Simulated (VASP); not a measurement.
# BP (F-43m) in VASP: further runs

BP is run at these levels: LDA, PBE, RPBE, revPBE, r2SCAN; tasks: single point.

All numbers are computed with VASP 6.6.1; they aren't measurements. Logs are shortened: lines on timing, memory, paths and dates and some standing lists are left out, and cuts for length are marked.

**1. The cell of the first run**

It takes space group F-43m (No. 216, cubic). The conventional cell has a = 4.538 Å, b = 4.538 Å, c = 4.538 Å, α = 90.00°, β = 90.00°, γ = 90.00°. Within 2.6 Å of B (site symmetry -43m) lie 4 P at 1.97 Å. Within 2.6 Å of P (site symmetry -43m) lie 4 B at 1.97 Å.

**2. Single point, LDA**

File INCAR:

```
PREC = Accurate
ENCUT = 500
EDIFF = 1E-6
ISMEAR = 0
SIGMA = 0.01
LREAL = F
LASPH = T
NELM = 120
ALGO = Normal
ISIF = 2
LWAVE = F
LCHARG = F
NBANDS = 11
GGA_COMPAT = F
```

File KPOINTS:

```
regular mesh
0
Gamma
  8 8 8
```

File POSCAR:

```
BP
1.0
    0.0000000000      2.2690000000      2.2690000000
    2.2690000000      0.0000000000      2.2690000000
    2.2690000000      2.2690000000      0.0000000000
B P
1 1
Direct
    0.0000000000      0.0000000000      0.0000000000
    0.7500000000      0.7500000000      0.7500000000
```

Potentials or basis: VASP PAW LDA potentials, release 64 (B, P).

Run with:

```
$ cat potpaw_LDA.64/B/POTCAR potpaw_LDA.64/P/POTCAR > POTCAR
$ mpirun -np 1 vasp_std > vasp.out
```

OUTCAR:

```text
PREC = Accurate
   ENCUT = 500
   EDIFF = 1E-6
   ISMEAR = 0
   LREAL = F
   LASPH = T
   NELM = 120
   ISIF = 2

 ion  position               nearest neighbor table
   1  0.000  0.000  0.000-   2 1.97   2 1.97   2 1.97   2 1.97
   2  0.750  0.750  0.750-   1 1.97   1 1.97   1 1.97   1 1.97

  LATTYP: Found a face centered cubic cell.
 ALAT       =     4.5380000000

  Lattice vectors:

 A1 = (   0.0000000000,   2.2690000000,   2.2690000000)
 A2 = (   2.2690000000,   0.0000000000,   2.2690000000)
 A3 = (   2.2690000000,   2.2690000000,   0.0000000000)

Analysis of symmetry for initial positions (statically):
=====================================================================
 Subroutine PRICEL returns:
 Original cell was already a primitive cell.

 Routine SETGRP: Setting up the symmetry group for a
 face centered cubic supercell.

 Subroutine GETGRP returns: Found 24 space group operations
 (whereof 24 operations were pure point group operations)
 out of a pool of 48 trial point group operations.

The static configuration has the point symmetry T_d .

Analysis of symmetry for dynamics (positions and initial velocities):
=====================================================================
 Subroutine PRICEL returns:
 Original cell was already a primitive cell.

 Routine SETGRP: Setting up the symmetry group for a
 face centered cubic supercell.

 Subroutine GETGRP returns: Found 24 space group operations
 (whereof 24 operations were pure point group operations)
 out of a pool of 48 trial point group operations.

The dynamic configuration has the point symmetry T_d .

 Subroutine INISYM returns: Found 24 space group operations
 (whereof 24 operations are pure point group operations),
 and found     1 'primitive' translations

----------------------------------------------------------------------------------------

                                     Primitive cell

  volume of cell :      23.3633

  direct lattice vectors                    reciprocal lattice vectors
     0.000000000  2.269000000  2.269000000    -0.220361393  0.220361393  0.220361393
     2.269000000  0.000000000  2.269000000     0.220361393 -0.220361393  0.220361393
     2.269000000  2.269000000  0.000000000     0.220361393  0.220361393 -0.220361393

  length of vectors
     3.208850573  3.208850573  3.208850573     0.381677128  0.381677128  0.381677128

  position of ions in fractional coordinates (direct lattice)
     0.000000000  0.000000000  0.000000000
     0.750000000  0.750000000  0.750000000

  ion indices of the primitive-cell ions
   primitive index   ion index
                 1           1
                 2           2

----------------------------------------------------------------------------------------

 KPOINTS: regular mesh

Automatic generation of k-mesh.
 Grid dimensions read from file:
 generate k-points for:    8    8    8

 Generating k-lattice:

  Cartesian coordinates                     Fractional coordinates (reciprocal lattice)
    -0.027545174  0.027545174  0.027545174     0.125000000  0.000000000  0.000000000
     0.027545174 -0.027545174  0.027545174     0.000000000  0.125000000  0.000000000
     0.027545174  0.027545174 -0.027545174     0.000000000  0.000000000  0.125000000

  Length of vectors
     0.047709641  0.047709641  0.047709641

  Shift w.r.t. Gamma in fractional coordinates (k-lattice)
     0.000000000  0.000000000  0.000000000

 Subroutine IBZKPT returns following result:
 ===========================================

 Found     29 irreducible k-points:

 Following reciprocal coordinates:
            Coordinates               Weight
  0.000000  0.000000  0.000000      1.000000
  0.125000  0.000000  0.000000      8.000000
  0.250000  0.000000  0.000000      8.000000
  0.375000  0.000000  0.000000      8.000000
  0.500000  0.000000  0.000000      4.000000
  0.125000  0.125000  0.000000      6.000000
[... 16 lines left out ...]
  0.500000  0.250000  0.125000     48.000000
 -0.375000  0.250000  0.125000     24.000000
 [... further k-points ...]
   k-points           NKPTS =     29   k-points in BZ     NKDIM =     29   number of bands    NBANDS=     11
   number of dos      NEDOS =    301   number of ions     NIONS =      2
   total plane-waves  NPLWV =  13824
   dimension x,y,z NGX =    24 NGY =   24 NGZ =   24
   dimension x,y,z NGXF=    48 NGYF=   48 NGZF=   48
   ions per type =               1   1
   NGX,Y,Z   is equivalent  to a cutoff of  12.43, 12.43, 12.43 a.u.
   NGXF,Y,Z  is equivalent  to a cutoff of  24.87, 24.87, 24.87 a.u.
 SYSTEM =  unknown system
   PREC   = accura    normal or accurate (medium, high low for compatibility)
   ISTART =      0    job   : 0-new  1-cont  2-samecut
   ICHARG =      2    charge: 1-file 2-atom 10-const
   ISPIN  =      1    spin polarized calculation?
   LNONCOLLINEAR =      F non collinear calculations
   LSORBIT =      F    spin-orbit coupling
   LASPH  =      T    aspherical Exc in radial PAW
   ENCUT  =  500.0 eV  36.75 Ry    6.06 a.u.   5.85  5.85  5.85*2*pi/ulx,y,z
   NELM   =    120;   NELMIN=  2; NELMDL= -5     # of ELM steps
   EDIFF  = 0.1E-05   stopping-criterion for ELM
   LREAL  =      F    real-space projection
   EDIFFG = 0.1E-04   stopping-criterion for IOM
   NSW    =      0    number of steps for IOM
   IBRION =     -1    ionic relax: 0-MD 1-quasi-New 2-CG
   NFREE  =      0    steps in history (QN), initial steepest desc. (CG)
   ISIF   =      2    stress and relaxation
   ISYM   =      2    0-nonsym 1-usesym 2-fastsym
   POTIM  = 0.5000    time-step for ionic-motion
   TEBEG  =    0.0;   TEEND  =   0.0 temperature during run
   PSTRESS=    0.0 pullay stress
   NELECT =       8.0000    total number of electrons
   NUPDOWN=      -1.0000    fix difference up-down
   EMIN   =  10.00;   EMAX   =-10.00  energy-range for DOS
   EFERMI =   0.00;   METHOD = LEGACY
   ISMEAR =     0;   SIGMA  =   0.01  broadening in eV -4-tet -1-fermi 0-gaus
   EFERMI_NEDOS =   21; number of points for ismear=-14 and -15
   IALGO  =     38    algorithm
   IMIX   =      4    mixing-type and parameters
     AMIX     =   0.40;   BMIX     =  1.00
     AMIX_MAG =   1.60;   BMIX_MAG =  1.00
  volume/ion in A,a.u.               =      11.68        78.83
  Fermi-wavevector in a.u.,A,eV,Ry     =   1.145320  2.164342 17.847562  1.311759
  Thomas-Fermi vector in A             =   2.282009
   LORBIT       =      0    0 simple, 1 ext, 2 COOP (PROOUT), +10 PAW based schemes
   GGA     = CA    functional components
   LHFCALC =     F    Hartree Fock is set to
   AEXX    =    0.0000 exact exchange contribution
   IVDW    =     0    specifies the selected vdW correction
   LEPSILON=     F    determine dielectric tensor
   LRPA    =     F    only Hartree local field effects (RPA)
 non-spin polarized calculation
 Gauss-broadening in eV      SIGMA  =   0.01
  energy-cutoff  :      500.00
  volume of cell :       23.36
 maximum number of plane-waves:       609
   NGX = 11   NGY = 11   NGZ = 11

 number of electron       8.0000000 magnetization

 Free energy of the ion-electron system (eV)
  ---------------------------------------------------
  ext. energy  EPLUGINS =         0.00000000
  ---------------------------------------------------
  free energy    TOTEN  =       -14.38489295 eV

  energy without entropy =      -14.38489295  energy(sigma->0) =      -14.38489295

 E-fermi :   7.4768     XC(G=0): -11.0877

 val. band max:        7.4069288381   @ k =   0.0000   0.0000   0.0000
 cond. band min:       8.6238970776   @ k =   0.3750   0.3750   0.0000
 fundamental gap:      1.2169682395
 Fermi energy:         7.4768131199

 k-point     1 :       0.0000    0.0000    0.0000
  band No.  band energies     occupation
      1      -7.9836      2.00000
      2       7.4069      2.00000
      3       7.4069      2.00000
      4       7.4069      2.00000
      5      10.7850      0.00000
      6      10.7850      0.00000
      7      10.7850      0.00000
      8      14.7757      0.00000
      9      18.6628      0.00000
     10      19.5878      0.00000
     11      19.5878      0.00000

 k-point     2 :       0.1250    0.0000    0.0000
  band No.  band energies     occupation
      1      -7.7029      2.00000
      2       5.5656      2.00000
      3       6.9806      2.00000
      4       6.9806      2.00000
      5      11.3091      0.00000
      6      11.3739      0.00000
      7      11.3739      0.00000
      8      15.5382      0.00000
      9      18.6380      0.00000
     10      18.6380      0.00000
     11      19.4910      0.00000

 k-point     3 :       0.2500    0.0000    0.0000
  band No.  band energies     occupation
      1      -6.8789      2.00000
      2       2.5854      2.00000
      3       6.2950      2.00000
      4       6.2950      2.00000
      5      11.3878      0.00000
      6      12.1385      0.00000
      7      12.1385      0.00000
      8      16.8950      0.00000
      9      18.3571      0.00000
     10      18.3571      0.00000
     11      20.2332      0.00000

 k-point     4 :       0.3750    0.0000    0.0000
  band No.  band energies     occupation
      1      -5.6158      2.00000
      2      -0.1356      2.00000
      3       5.8208      2.00000
      4       5.8208      2.00000
      5      11.2503      0.00000
      6      12.1926      0.00000
      7      12.1926      0.00000
      8      17.3757      0.00000
      9      19.9985      0.00000
     10      19.9985      0.00000
     11      21.0110      0.00000

 k-point     5 :       0.5000    0.0000    0.0000
  band No.  band energies     occupation
      1      -4.6520      2.00000
      2      -1.6032      2.00000
      3       5.6585      2.00000
      4       5.6585      2.00000
      5      11.1872      0.00000
      6      12.0857      0.00000
      7      12.0857      0.00000
      8      17.3265      0.00000
      9      21.9457      0.00000
     10      21.9794      0.00000
     11      21.9794      0.00000
[... 211 lines left out ...]
 k-point    21 :       0.5000    0.5000    0.0000
  band No.  band energies     occupation
      1      -3.1531      2.00000
      2      -1.0789      2.00000
      3       3.3010      2.00000
      4       3.3010      2.00000
      5       8.7074      0.00000
      6       8.9576      0.00000
      7      19.4043      0.00000
      8      19.4043      0.00000
      9      22.3809      0.00000
     10      24.1897      0.00000
     11      25.3371      0.00000

 k-point    22 :       0.3750    0.2500    0.1250
  band No.  band energies     occupation
      1      -6.1566      2.00000
      2       2.5202      2.00000
      3       3.6151      2.00000
      4       5.4386      2.00000
      5      10.8169      0.00000
      6      13.3505      0.00000
      7      13.5703      0.00000
      8      14.8731      0.00000
      9      18.9531      0.00000
     10      21.1837      0.00000
     11      22.8283      0.00000

 k-point    23 :       0.5000    0.2500    0.1250
  band No.  band energies     occupation
      1      -4.9257      2.00000
      2       0.3513      2.00000
      3       2.9752      2.00000
      4       4.6642      2.00000
      5      11.4480      0.00000
      6      12.8377      0.00000
      7      14.6662      0.00000
      8      15.6859      0.00000
      9      19.6963      0.00000
     10      20.7278      0.00000
     11      24.3029      0.00000

 k-point    24 :      -0.3750    0.2500    0.1250
  band No.  band energies     occupation
      1      -3.9987      2.00000
      2      -1.0020      2.00000
      3       2.9016      2.00000
      4       4.2922      2.00000
      5      11.5224      0.00000
      6      12.5789      0.00000
      7      15.6614      0.00000
      8      17.0863      0.00000
      9      17.7657      0.00000
     10      21.7467      0.00000
     11      24.0741      0.00000

 [... further k-points ...]

------------------------ aborting loop because EDIFF is reached ----------------------------------------

  FORCE on cell =-STRESS in cart. coord.  units (eV):
  Direction    XX          YY          ZZ          XY          YZ          ZX
  --------------------------------------------------------------------------------------
  -------------------------------------------------------------------------------------
  Total       -0.7727980     -0.7727980     -0.7727980     -0.0000000      0.0000000     -0.0000000
  in kB      -52.9960007    -52.9960007    -52.9960007     -0.0000000      0.0000000     -0.0000000
  external PRESSURE =     -52.9960007 kB  Pullay stress =       0.0000000 kB

 VOLUME and BASIS-vectors are now :
 -----------------------------------------------------------------------------
  energy-cutoff  :      500.00
  volume of cell :       23.36
      direct lattice vectors                 reciprocal lattice vectors
     0.000000000  2.269000000  2.269000000    -0.220361393  0.220361393  0.220361393
     2.269000000  0.000000000  2.269000000     0.220361393 -0.220361393  0.220361393
     2.269000000  2.269000000  0.000000000     0.220361393  0.220361393 -0.220361393

 POSITION                                       TOTAL-FORCE (eV/Angst)
 -----------------------------------------------------------------------------------
      0.00000      0.00000      0.00000         0.000000      0.000000      0.000000
      3.40350      3.40350      3.40350        -0.000000     -0.000000     -0.000000
 -----------------------------------------------------------------------------------
    total drift:                               -0.000000     -0.000000     -0.000000

  FREE ENERGIE OF THE ION-ELECTRON SYSTEM (eV)
  ---------------------------------------------------
  free  energy   TOTEN  =       -14.3848929535 eV

  energy  without entropy=      -14.3848929535  energy(sigma->0) =      -14.38489295
```

Run time: 6.7 s. Hardware: 1 thread of Intel Xeon Platinum 8259CL at 2.50GHz (Skylake/Cascade Lake), shared host; peak memory 0.12 GiB.

What came out:

* Free energy: -14.3849 eV
* Pressure: -5.3 GPa
* Band gap on the k mesh: 1.22 eV (least direct gap 3.38 eV)

Levels at points of the mesh, in eV from the valence-band top:
| k point | band 1 | band 2 | band 3 | band 4 | band 5 | band 6 | band 7 | band 8 | band 9 |
| --- | --- | --- | --- | --- | --- | --- | --- | --- | --- |
| (0.00, 0.00, 0.00) | -15.39 | 0.00 | 0.00 | 0.00 | 3.38 | 3.38 | 3.38 | 7.37 | 11.26 |
| (0.50, 0.00, 0.00) | -12.06 | -9.01 | -1.75 | -1.75 | 3.78 | 4.68 | 4.68 | 9.92 | 14.54 |
| (0.50, 0.50, 0.00) | -10.56 | -8.49 | -4.11 | -4.11 | 1.30 | 1.55 | 12.00 | 12.00 | 14.97 |

Caveat: the cell stands under tension. A k mesh can miss the band edges.

**3. Single point, PBE**

File INCAR:

```
PREC     = Accurate       # precision mode
ENCUT    = 500            # plane-wave cutoff, eV
EDIFF    = 1E-6           # SCF threshold, eV
ISMEAR   = 0              # smearing method
SIGMA    = 0.01           # smearing width, eV
LREAL    = False          # projectors in reciprocal space
LASPH    = True           # aspherical terms in the spheres
NELM     = 120            # most SCF steps
ALGO     = Normal         # electronic algorithm
ISIF     = 2              # what is computed and relaxed
LWAVE    = False          # write WAVECAR
LCHARG   = False          # write CHGCAR
GGA      = PE             # functional
NBANDS   = 11             # bands
GGA_COMPAT= False
```

KPOINTS is that of step 2.

POSCAR is that of step 2.

Potentials or basis: VASP PAW PBE potentials, release 64 (B, P).

Run with:

```
$ cat potpaw_PBE.64/B/POTCAR potpaw_PBE.64/P/POTCAR > POTCAR
$ mpirun -np 1 vasp_std > vasp.out
```

It took 9 s on 1 thread of Intel Xeon Platinum 8259CL at 2.50GHz (Skylake/Cascade Lake), shared host; peak memory 0.13 GiB.

The run converged. Its results:

| Quantity | Value |
| --- | --- |
| Free energy | -12.9283 eV |
| Pressure | 0.9 GPa |
| Band gap on the k mesh | 1.27 eV (least direct gap 3.40 eV) |

Levels at points of the mesh, in eV from the valence-band top:
| k point | band 1 | band 2 | band 3 | band 4 | band 5 | band 6 | band 7 | band 8 | band 9 |
| --- | --- | --- | --- | --- | --- | --- | --- | --- | --- |
| (0.00, 0.00, 0.00) | -15.46 | 0.00 | 0.00 | 0.00 | 3.40 | 3.40 | 3.40 | 7.37 | 11.51 |
| (0.50, 0.00, 0.00) | -12.14 | -9.03 | -1.76 | -1.76 | 3.78 | 4.71 | 4.71 | 10.13 | 14.63 |
| (0.50, 0.50, 0.00) | -10.61 | -8.58 | -4.11 | -4.11 | 1.33 | 1.66 | 12.12 | 12.12 | 15.23 |

A k mesh can miss the band edges. A hybrid or GW would open this gap; PBE tends to underestimate it.

**4. Single point, RPBE**

File INCAR:

```
PREC = Accurate ; ENCUT = 500
EDIFF = 1E-6 ; ISMEAR = 0
SIGMA = 0.01 ; LREAL = False
LASPH = True ; NELM = 120
ALGO = Normal ; ISIF = 2
LWAVE = False ; LCHARG = False
GGA = RP ; NBANDS = 11
GGA_COMPAT = False
```

File KPOINTS:

```
Automatic mesh
0
Gamma
  8 8 8
```

POSCAR is that of step 3.

Run with:

```
$ cat potpaw_PBE.64/B/POTCAR potpaw_PBE.64/P/POTCAR > POTCAR
$ mpirun -np 1 vasp_std > vasp.out
```

It took 6.9 s on 1 thread of Intel Xeon Platinum 8259CL at 2.50GHz (Skylake/Cascade Lake), shared host; peak memory 0.13 GiB.

It converged, with:

* Free energy: -12.2670 eV
* Pressure: 3.5 GPa
* Band gap on the k mesh: 1.28 eV (least direct gap 3.39 eV)

Levels at points of the mesh, in eV from the valence-band top:
| k point | band 1 | band 2 | band 3 | band 4 | band 5 | band 6 | band 7 | band 8 |
| --- | --- | --- | --- | --- | --- | --- | --- | --- |
| (0.00, 0.00, 0.00) | -15.48 | 0.00 | 0.00 | 0.00 | 3.39 | 3.39 | 3.39 | 7.42 |
| (0.50, 0.00, 0.00) | -12.15 | -9.04 | -1.76 | -1.76 | 3.79 | 4.70 | 4.70 | 10.22 |
| (0.50, 0.50, 0.00) | -10.61 | -8.62 | -4.12 | -4.12 | 1.33 | 1.70 | 12.16 | 12.16 |

Caveat: the cell stands under pressure; the PAW data sets were made with another functional, which shifts forces and pressure a little.

**5. Single point, revPBE**

File INCAR:

```
PREC = Accurate
ENCUT = 500
EDIFF = 1E-6
ISMEAR = 0
SIGMA = 0.01
LREAL = F
LASPH = T
NELM = 120
ALGO = Normal
ISIF = 2
LWAVE = F
LCHARG = F
GGA = RE
NBANDS = 11
GGA_COMPAT = F
```

KPOINTS is that of step 4.

POSCAR is that of step 4.

Run with:

```
$ cat potpaw_PBE.64/B/POTCAR potpaw_PBE.64/P/POTCAR > POTCAR
$ mpirun -np 1 vasp_std > vasp.out
```

It took 6.7 s on 1 thread of Intel Xeon Platinum 8259CL at 2.50GHz (Skylake/Cascade Lake), shared host; peak memory 0.13 GiB.

The run converged. Its results:

| Property | Result |
| --- | --- |
| Free energy | -12.3801 eV |
| Pressure | 2.9 GPa |
| Band gap on the k mesh | 1.28 eV (least direct gap 3.39 eV) |

Levels at points of the mesh, in eV from the valence-band top:
```csv
k point,band 1,band 2,band 3,band 4,band 5,band 6,band 7,band 8
"(0.00, 0.00, 0.00)",-15.48,0.00,0.00,0.00,3.39,3.39,3.39,7.40
"(0.50, 0.00, 0.00)",-12.15,-9.04,-1.76,-1.76,3.78,4.70,4.70,10.20
"(0.50, 0.50, 0.00)",-10.61,-8.61,-4.12,-4.12,1.33,1.69,12.16,12.16
```

Caveat: the PAW data sets were made with another functional, which shifts forces and pressure a little.

(Continued in part 2 of 2.)
